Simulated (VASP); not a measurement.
A run of VASP 6.6.1:

POSCAR

```
Cu
1.0
   -1.4471553690      1.4337440392      1.3601266570
    1.4472463215     -1.4399025159      1.3666790560
    1.4638359032      1.4565830501     -1.3665836942
Cu
1
Direct
   -0.0017728543     -0.0219278576      0.0249258529
```

Contents of INCAR.step1:

```
SYSTEM = Cu
  PREC = Accurate
  ENCUT = 520
  ISMEAR = 0
  SIGMA = 0.1
  LREAL = .False.
  LASPH = .True.
  NELM = 100
  NBANDS = 12
  GGA = PE
  ALGO = Normal
  EDIFF = 1E-4
  LWAVE = .True.
  LCHARG = .False.
```

INCAR.step2

```
SYSTEM = Cu
  PREC = Accurate
  ENCUT = 520
  EDIFF = 1E-6
  ISMEAR = 0
  SIGMA = 0.1
  LREAL = .False.
  LASPH = .True.
  NELM = 100
  ALGO = Normal
  ISIF = 2
  LWAVE = .False.
  LCHARG = .False.
  METAGGA = R2SCAN
  LMIXTAU = .True.
  NBANDS = 12
  ISTART = 1
```

KPOINTS

```
Automatic mesh
0
Gamma
  14 14 14
  0 0 0
```

Potentials or basis: VASP PAW PBE potentials, release 64 (Cu).

Launch:

```sh
$ cat potpaw_PBE.64/Cu/POTCAR > POTCAR
$ cp INCAR.step1 INCAR
$ mpirun -np 1 vasp_std > vasp.out
$ cp INCAR.step2 INCAR
$ mpirun -np 1 vasp_std > vasp.out
```

Hardware: 1 thread of Intel(R) Xeon(R) Platinum 8488C (Sapphire Rapids), on a shared host.

Task: How long does it take, and how much memory?

Result: Run time: 6.5 min on 1 thread of Intel(R) Xeon(R) Platinum 8488C (Sapphire Rapids), with other jobs on the host, peak memory 0.28 GiB. Counts: k points 1376.
